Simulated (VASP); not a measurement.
# BiSb (R3m) in VASP: further runs

Runs on BiSb. Level: LDA. Tasks: single point.

All numbers are computed with VASP 6.6.1; they aren't measurements. Logs are shortened: lines on timing, memory, paths and dates and some standing lists are left out, and cuts for length are marked.

## Step 1: The cell of the first run

The structure is trigonal, space group R3m (No. 160). The conventional cell has a = 4.524 Å, b = 4.524 Å, c = 10.644 Å, α = 90.00°, β = 90.00°, γ = 120.00°. Sb (site symmetry 3m) has 6 Bi at 3.13 to 3.19 Å within 4.1 Å. Within 4.1 Å of Bi (site symmetry 3m) lie 6 Sb at 3.13 to 3.19 Å.

## Step 2: Single point, LDA

Input file INCAR:

```
SYSTEM = BiSb
PREC = Accurate
ENCUT = 500
EDIFF = 1E-6
ISMEAR = 0
SIGMA = 0.03
LREAL = .False.
LASPH = .True.
NELM = 120
ALGO = Normal
ISIF = 2
LWAVE = .False.
LCHARG = .False.
GGA = CA
NBANDS = 17
GGA_COMPAT = .False.
```

Input file KPOINTS:

```
regular mesh
0
Gamma
  9 9 9
  0 0 0
```

Input file POSCAR:

```
BiSb
1.0
    2.2618146924      1.3058593215      3.5480333142
   -2.2618146924      1.3058593215      3.5480333142
    0.0000000000     -2.6117186430      3.5480333142
Sb Bi
1 1
Direct
    0.7413087702      0.7413087702      0.7413087702
    0.2364726165      0.2364726165      0.2364726165
```

Potentials or basis: VASP PAW LDA potentials, release 64 (Sb, Bi_d).

Command:

```bash
cat potpaw_LDA.64/Sb/POTCAR potpaw_LDA.64/Bi_d/POTCAR > POTCAR
mpirun -np 1 vasp_std > vasp.out
```

OUTCAR:

```text
SYSTEM = BiSb
   PREC = Accurate
   ENCUT = 500
   EDIFF = 1E-6
   ISMEAR = 0
   LREAL = .False.
   LASPH = .True.
   NELM = 120
   ISIF = 2
   GGA = CA

 ion  position               nearest neighbor table
   1  0.741  0.741  0.741-   2 3.13   2 3.13   2 3.13   2 3.19   2 3.19   2 3.19
   2  0.236  0.236  0.236-   1 3.13   1 3.13   1 3.13   1 3.19   1 3.19   1 3.19

  LATTYP: Found a trigonal (rhomboedric) cell.
 ALAT       =     4.4056344230
 COS(alpha) =     0.4728586023

  Lattice vectors:

 A1 = (   2.2618146924,   1.3058593215,   3.5480333142)
 A2 = (  -2.2618146924,   1.3058593215,   3.5480333142)
 A3 = (   0.0000000000,  -2.6117186430,   3.5480333142)

Analysis of symmetry for initial positions (statically):
=====================================================================
 Subroutine PRICEL returns:
 Original cell was already a primitive cell.

 Routine SETGRP: Setting up the symmetry group for a
 trigonal (rhombohedral) supercell.

 Subroutine GETGRP returns: Found  6 space group operations
 (whereof  6 operations were pure point group operations)
 out of a pool of 12 trial point group operations.

The static configuration has the point symmetry C_3v.

Analysis of symmetry for dynamics (positions and initial velocities):
=====================================================================
 Subroutine PRICEL returns:
 Original cell was already a primitive cell.

 Routine SETGRP: Setting up the symmetry group for a
 trigonal (rhombohedral) supercell.

 Subroutine GETGRP returns: Found  6 space group operations
 (whereof  6 operations were pure point group operations)
 out of a pool of 12 trial point group operations.

The dynamic configuration has the point symmetry C_3v.

 Subroutine INISYM returns: Found  6 space group operations
 (whereof  6 operations are pure point group operations),
 and found     1 'primitive' translations

----------------------------------------------------------------------------------------

                                     Primitive cell

  volume of cell :      62.8771

  direct lattice vectors                    reciprocal lattice vectors
     2.261814692  1.305859322  3.548033314     0.221061434  0.127629879  0.093948761
    -2.261814692  1.305859322  3.548033314    -0.221061434  0.127629879  0.093948761
     0.000000000 -2.611718643  3.548033314     0.000000000 -0.255259757  0.093948761

  length of vectors
     4.405634423  4.405634423  4.405634423     0.271999841  0.271999841  0.271999841

  position of ions in fractional coordinates (direct lattice)
     0.741308770  0.741308770  0.741308770
     0.236472617  0.236472617  0.236472617

  ion indices of the primitive-cell ions
   primitive index   ion index
                 1           1
                 2           2

----------------------------------------------------------------------------------------

 KPOINTS: regular mesh

Automatic generation of k-mesh.
 Grid dimensions read from file:
 generate k-points for:    9    9    9

 Generating k-lattice:

  Cartesian coordinates                     Fractional coordinates (reciprocal lattice)
     0.024562382  0.014181098  0.010438751     0.111111111 -0.000000000  0.000000000
    -0.024562382  0.014181098  0.010438751    -0.000000000  0.111111111  0.000000000
     0.000000000 -0.028362195  0.010438751     0.000000000  0.000000000  0.111111111

  Length of vectors
     0.030222205  0.030222205  0.030222205

  Shift w.r.t. Gamma in fractional coordinates (k-lattice)
     0.000000000  0.000000000  0.000000000

 Subroutine IBZKPT returns following result:
 ===========================================

 Found     85 irreducible k-points:

 Following reciprocal coordinates:
            Coordinates               Weight
  0.000000  0.000000  0.000000      1.000000
  0.111111  0.000000  0.000000      6.000000
  0.222222 -0.000000  0.000000      6.000000
  0.333333  0.000000  0.000000      6.000000
  0.444444 -0.000000  0.000000      6.000000
  0.111111  0.111111  0.000000      6.000000
[... 16 lines left out ...]
 -0.333333  0.333333  0.000000      6.000000
  0.444444  0.444444  0.000000      6.000000
 [... further k-points ...]
   k-points           NKPTS =     85   k-points in BZ     NKDIM =     85   number of bands    NBANDS=     17
   number of dos      NEDOS =    301   number of ions     NIONS =      2
   total plane-waves  NPLWV =  32768
   dimension x,y,z NGX =    32 NGY =   32 NGZ =   32
   dimension x,y,z NGXF=    64 NGYF=   64 NGZF=   64
   ions per type =               1   1
   NGX,Y,Z   is equivalent  to a cutoff of  12.08, 12.08, 12.08 a.u.
   NGXF,Y,Z  is equivalent  to a cutoff of  24.15, 24.15, 24.15 a.u.
 SYSTEM =  BiSb
   PREC   = accura    normal or accurate (medium, high low for compatibility)
   ISTART =      0    job   : 0-new  1-cont  2-samecut
   ICHARG =      2    charge: 1-file 2-atom 10-const
   ISPIN  =      1    spin polarized calculation?
   LNONCOLLINEAR =      F non collinear calculations
   LSORBIT =      F    spin-orbit coupling
   LASPH  =      T    aspherical Exc in radial PAW
   ENCUT  =  500.0 eV  36.75 Ry    6.06 a.u.   8.03  8.03  8.03*2*pi/ulx,y,z
   NELM   =    120;   NELMIN=  2; NELMDL= -5     # of ELM steps
   EDIFF  = 0.1E-05   stopping-criterion for ELM
   LREAL  =      F    real-space projection
   EDIFFG = 0.1E-04   stopping-criterion for IOM
   NSW    =      0    number of steps for IOM
   IBRION =     -1    ionic relax: 0-MD 1-quasi-New 2-CG
   NFREE  =      0    steps in history (QN), initial steepest desc. (CG)
   ISIF   =      2    stress and relaxation
   ISYM   =      2    0-nonsym 1-usesym 2-fastsym
   POTIM  = 0.5000    time-step for ionic-motion
   TEBEG  =    0.0;   TEEND  =   0.0 temperature during run
   PSTRESS=    0.0 pullay stress
   NELECT =      20.0000    total number of electrons
   NUPDOWN=      -1.0000    fix difference up-down
   EMIN   =  10.00;   EMAX   =-10.00  energy-range for DOS
   EFERMI =   0.00;   METHOD = LEGACY
   ISMEAR =     0;   SIGMA  =   0.03  broadening in eV -4-tet -1-fermi 0-gaus
   EFERMI_NEDOS =   21; number of points for ismear=-14 and -15
   IALGO  =     38    algorithm
   IMIX   =      4    mixing-type and parameters
     AMIX     =   0.40;   BMIX     =  1.00
     AMIX_MAG =   1.60;   BMIX_MAG =  1.00
  volume/ion in A,a.u.               =      31.44       212.16
  Fermi-wavevector in a.u.,A,eV,Ry     =   1.117517  2.111800 16.991550  1.248844
  Thomas-Fermi vector in A             =   2.254140
   LORBIT       =      0    0 simple, 1 ext, 2 COOP (PROOUT), +10 PAW based schemes
   GGA     = CA    functional components
   LHFCALC =     F    Hartree Fock is set to
   AEXX    =    0.0000 exact exchange contribution
   IVDW    =     0    specifies the selected vdW correction
   LEPSILON=     F    determine dielectric tensor
   LRPA    =     F    only Hartree local field effects (RPA)
 non-spin polarized calculation
 Gauss-broadening in eV      SIGMA  =   0.03
  energy-cutoff  :      500.00
  volume of cell :       62.88
 maximum number of plane-waves:      1615
   NGX = 17   NGY = 17   NGZ = 17

 number of electron      19.9999999 magnetization

 Free energy of the ion-electron system (eV)
  ---------------------------------------------------
  ext. energy  EPLUGINS =         0.00000000
  ---------------------------------------------------
  free energy    TOTEN  =        -9.32700372 eV

  energy without entropy =       -9.32643030  energy(sigma->0) =       -9.32671701

 E-fermi :   6.8991     XC(G=0):  -9.9684

 val. band max:        6.8669920728   @ k =   0.2222   0.2222   0.1111
 cond. band min:       6.9014725838   @ k =   0.4444   0.1111   0.1111
 fundamental gap:      0.0344805109
 Fermi energy:         6.8990995956

 k-point     1 :       0.0000    0.0000    0.0000
  band No.  band energies     occupation
      1     -15.9685      2.00000
      2     -15.9685      2.00000
      3     -15.9560      2.00000
      4     -15.9560      2.00000
      5     -15.9560      2.00000
      6      -6.1061      2.00000
[... 9 lines left out ...]
     16      12.4247      0.00000
     17      13.5069      0.00000

 k-point     2 :       0.1111    0.0000    0.0000
  band No.  band energies     occupation
      1     -15.9694      2.00000
      2     -15.9689      2.00000
      3     -15.9558      2.00000
      4     -15.9552      2.00000
      5     -15.9551      2.00000
      6      -5.9859      2.00000
[... 9 lines left out ...]
     16      12.5885      0.00000
     17      14.4167      0.00000

 k-point     3 :       0.2222   -0.0000    0.0000
  band No.  band energies     occupation
      1     -15.9716      2.00000
      2     -15.9702      2.00000
      3     -15.9551      2.00000
      4     -15.9527      2.00000
      5     -15.9527      2.00000
      6      -5.6321      2.00000
[... 9 lines left out ...]
     16      13.2736      0.00000
     17      16.2875      0.00000

 k-point     4 :       0.3333    0.0000    0.0000
  band No.  band energies     occupation
      1     -15.9742      2.00000
      2     -15.9721      2.00000
      3     -15.9544      2.00000
      4     -15.9500      2.00000
      5     -15.9494      2.00000
      6      -5.0752      2.00000
[... 9 lines left out ...]
     16      14.3785      0.00000
     17      17.5236      0.00000
[... 343 lines left out ...]
      1     -15.9832      2.00000
      2     -15.9660      2.00000
      3     -15.9574      2.00000
      4     -15.9443      2.00000
      5     -15.9436      2.00000
      6      -4.0547      2.00000
[... 9 lines left out ...]
     16      15.9725      0.00000
     17      17.6907      0.00000

 k-point    23 :      -0.3333    0.3333    0.0000
  band No.  band energies     occupation
      1     -15.9802      2.00000
      2     -15.9691      2.00000
      3     -15.9540      2.00000
      4     -15.9468      2.00000
      5     -15.9454      2.00000
      6      -4.0064      2.00000
[... 9 lines left out ...]
     16      14.8604      0.00000
     17      16.7615      0.00000

 k-point    24 :       0.4444    0.4444    0.0000
  band No.  band energies     occupation
      1     -15.9867      2.00000
      2     -15.9622      2.00000
      3     -15.9611      2.00000
      4     -15.9424      2.00000
      5     -15.9414      2.00000
      6      -4.2297      2.00000
[... 9 lines left out ...]
     16      16.6123      0.00000
     17      17.9186      0.00000

 [... further k-points ...]

------------------------ aborting loop because EDIFF is reached ----------------------------------------

  FORCE on cell =-STRESS in cart. coord.  units (eV):
  Direction    XX          YY          ZZ          XY          YZ          ZX
  --------------------------------------------------------------------------------------
  -------------------------------------------------------------------------------------
  Total       -0.8075719     -0.8075719     -0.2395574      0.0000000      0.0000000      0.0000000
  in kB      -20.5778233    -20.5778233     -6.1041864      0.0000000      0.0000000      0.0000000
  external PRESSURE =     -15.7532777 kB  Pullay stress =       0.0000000 kB

 VOLUME and BASIS-vectors are now :
 -----------------------------------------------------------------------------
  energy-cutoff  :      500.00
  volume of cell :       62.88
      direct lattice vectors                 reciprocal lattice vectors
     2.261814692  1.305859322  3.548033314     0.221061434  0.127629879  0.093948761
    -2.261814692  1.305859322  3.548033314    -0.221061434  0.127629879  0.093948761
     0.000000000 -2.611718643  3.548033314     0.000000000 -0.255259757  0.093948761

 POSITION                                       TOTAL-FORCE (eV/Angst)
 -----------------------------------------------------------------------------------
      0.00000      0.00000      7.89056         0.000000     -0.000000      0.120858
      0.00000      0.00000      2.51704         0.000000      0.000000     -0.120858
 -----------------------------------------------------------------------------------
    total drift:                                0.000000     -0.000000      0.000362

  FREE ENERGIE OF THE ION-ELECTRON SYSTEM (eV)
  ---------------------------------------------------
  free  energy   TOTEN  =        -9.3270037195 eV

  energy  without entropy=       -9.3264302989  energy(sigma->0) =       -9.32671701
```

Wall time 27 s (1 thread of Intel Xeon 8481C, shared host); peak memory 0.22 GiB.

What came out:

```yaml
Free_energy: -9.3270 eV
Pressure: -1.6 GPa
Largest_force: 0.121 eV/Å
Band_gap_on_the_k_mesh: zero (bands 10 and 11 overlap by 0.25 eV)
```

Forces on the atoms (eV/Å):
```
Sb   0.000  0.000  0.121
Bi   0.000  0.000 -0.121
```

Caveat: spin-orbit coupling is left out, which moves the levels of the heavy elements.

## Step 3: Single point, LDA

Input file INCAR:

```
SYSTEM = BiSb
ALGO     = Normal         ! electronic algorithm
EDIFF    = 1E-6           ! SCF threshold, eV
ENCUT    = 500            ! plane-wave cutoff, eV
GGA      = CA             ! functional
GGA_COMPAT= .FALSE.      
ISIF     = 2              ! what is computed and relaxed
ISMEAR   = 0              ! smearing method
LASPH    = .TRUE.         ! aspherical terms in the spheres
LCHARG   = .TRUE.         ! write CHGCAR
LELF     = .TRUE.         ! ELF
LREAL    = .FALSE.        ! projectors in reciprocal space
LVHAR    = .TRUE.       
LWAVE    = .FALSE.        ! write WAVECAR
NBANDS   = 17             ! bands
NELM     = 120            ! most SCF steps
PREC     = Accurate       ! precision mode
SIGMA    = 0.03           ! smearing width, eV
```

Input file KPOINTS:

```
k-points
0
G
  9 9 9
  0 0 0
```

Input file POSCAR:

```
BiSb
1.0
    2.2197263364      1.2815595979      3.6838578279
   -2.2197263364      1.2815595979      3.6838578279
    0.0000000000     -2.5631191957      3.6838578279
Sb Bi
1 1
Direct
    0.7413087702      0.7413087702      0.7413087702
    0.2364726165      0.2364726165      0.2364726165
```

Potentials or basis: VASP PAW LDA potentials, release 64 (Sb, Bi_d).

Command:

```bash
cat potpaw_LDA.64/Sb/POTCAR potpaw_LDA.64/Bi_d/POTCAR > POTCAR
mpirun -np 1 vasp_std > vasp.out
```

OUTCAR:

```text
SYSTEM = BiSb
   EDIFF = 1E-6
   ENCUT = 500
   GGA = CA
   ISIF = 2
   ISMEAR = 0
   LASPH = .TRUE.
   LREAL = .FALSE.
   NELM = 120
   PREC = Accurate

 ion  position               nearest neighbor table
   1  0.741  0.741  0.741-   2 3.13   2 3.13   2 3.13   2 3.19   2 3.19   2 3.19
   2  0.236  0.236  0.236-   1 3.13   1 3.13   1 3.13   1 3.19   1 3.19   1 3.19

  LATTYP: Found a trigonal (rhomboedric) cell.
 ALAT       =     4.4878044195
 COS(alpha) =     0.5107159917

  Lattice vectors:
[... 668 lines left out ...]

------------------------ aborting loop because EDIFF is reached ----------------------------------------

  FORCE on cell =-STRESS in cart. coord.  units (eV):
  Direction    XX          YY          ZZ          XY          YZ          ZX
  --------------------------------------------------------------------------------------
  -------------------------------------------------------------------------------------
  Total       -0.5958842     -0.5958842     -0.6188809      0.0000000     -0.0000000      0.0000000
  in kB      -15.1837868    -15.1837868    -15.7697692      0.0000000     -0.0000000      0.0000000
  external PRESSURE =     -15.3791143 kB  Pullay stress =       0.0000000 kB

 VOLUME and BASIS-vectors are now :
 -----------------------------------------------------------------------------
  energy-cutoff  :      500.00
  volume of cell :       62.88
      direct lattice vectors                 reciprocal lattice vectors
     2.219726336  1.281559598  3.683857828     0.225252993  0.130049876  0.090484853
    -2.219726336  1.281559598  3.683857828    -0.225252993  0.130049876  0.090484853
     0.000000000 -2.563119196  3.683857828     0.000000000 -0.260099752  0.090484853

 POSITION                                       TOTAL-FORCE (eV/Angst)
 -----------------------------------------------------------------------------------
      0.00000      0.00000      8.19263         0.000000      0.000000      0.176071
      0.00000      0.00000      2.61339         0.000000     -0.000000     -0.176071
 -----------------------------------------------------------------------------------
    total drift:                                0.000000      0.000000     -0.000004

  FREE ENERGIE OF THE ION-ELECTRON SYSTEM (eV)
  ---------------------------------------------------
  free  energy   TOTEN  =        -9.3341246733 eV

  energy  without entropy=       -9.3335267741  energy(sigma->0) =       -9.33382572
```

stdout:

```text
POSCAR found type information on POSCAR SbBi
 POSCAR found :  2 types and       2 ions
 scaLAPACK will be used
 LDA part: xc-table for (Slater(with rela. corr.)+CA(PZ))
 , standard interpolation
 POSCAR, INCAR and KPOINTS ok, starting setup
 FFT: planning ... GRIDC
 FFT: planning ... GRID_SOFT
 FFT: planning ... GRID
 WAVECAR not read
 entering main loop
```

Wall time 45 s (1 thread of Intel Xeon 8481C, shared host); peak memory 0.23 GiB.

Results:

* Free energy: -9.3341 eV
* Pressure: -1.5 GPa
* Largest force: 0.176 eV/Å
* Band gap on the k mesh: zero (bands 10 and 11 overlap by 0.10 eV)

Forces on the atoms (eV/Å):
```
Sb   0.000  0.000  0.176
Bi   0.000  0.000 -0.176
```

Caveat: spin-orbit coupling is left out, which moves the levels of the heavy elements.

The gap in the log of VASP goes by the Fermi energy; the results here count the filled bands.